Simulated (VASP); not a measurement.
Write the native input for VASP 6.6.1 that does the following.

```
Task                   : single point
Functional             : PBE
Potentials or basis    : VASP PAW PBE potentials, release 64 (Sn_d)
Cutoff                 : 520 eV
k mesh                 : 6 × 6 × 3
Occupations            : fermi-dirac, width 0.02 eV
Spin                   : no spin polarisation
Dipole correction      : no
Further INCAR settings : ALGO = Normal; EDIFF = 1e-06; NBANDS = 51
```

The structure of Sn lies in POSCAR:

```
Sn
1.0
    0.0000000000      3.3279730280     -3.3279730280
   -3.3279730280      0.0000000000      3.3279730280
    6.6559460559      6.6559460559      6.6559460559
Sn
6
Direct
    0.3333333330      0.6666666670      0.2083333330
    0.6666666670      0.3333333330      0.5416666670
    0.0000000000      0.0000000000      0.8750000000
    0.0000000000      0.0000000000      0.1250000000
    0.3333333330      0.6666666670      0.4583333330
    0.6666666670      0.3333333330      0.7916666670
```

This isn't the form of Sn at room conditions, which is tetragonal (white tin).

The input as run:

INCAR

```
SYSTEM = Sn
ALGO = Normal
EDIFF = 1E-6
ENCUT = 520
GGA = PE
ISIF = 2
ISMEAR = -1
LASPH = .TRUE.
LCHARG = .TRUE.
LELF = .TRUE.
LREAL = .FALSE.
LVHAR = .TRUE.
LWAVE = .FALSE.
NBANDS = 51
NELM = 80
PREC = Accurate
SIGMA = 0.02
```

KPOINTS

```
k-points
0
G
  6 6 3
  0 0 0
```

Potentials or basis: VASP PAW PBE potentials, release 64 (Sn_d).

The run is started by

```bash
$ cat potpaw_PBE.64/Sn_d/POTCAR > POTCAR
$ mpirun -np 1 vasp_std > vasp.out
```

It gave:

```json
{"Pressure": "-0.1 GPa", "Band gap on the k mesh": "zero (bands 42 and 43 overlap by 0.14 eV)"}
```

Caveat: spin-orbit coupling is left out, which moves the levels of the heavy elements.

It took 2 min on 1 thread of AMD EPYC 9R45 96-Core Processor (Zen 5), on a shared host, peak memory 0.37 GiB.
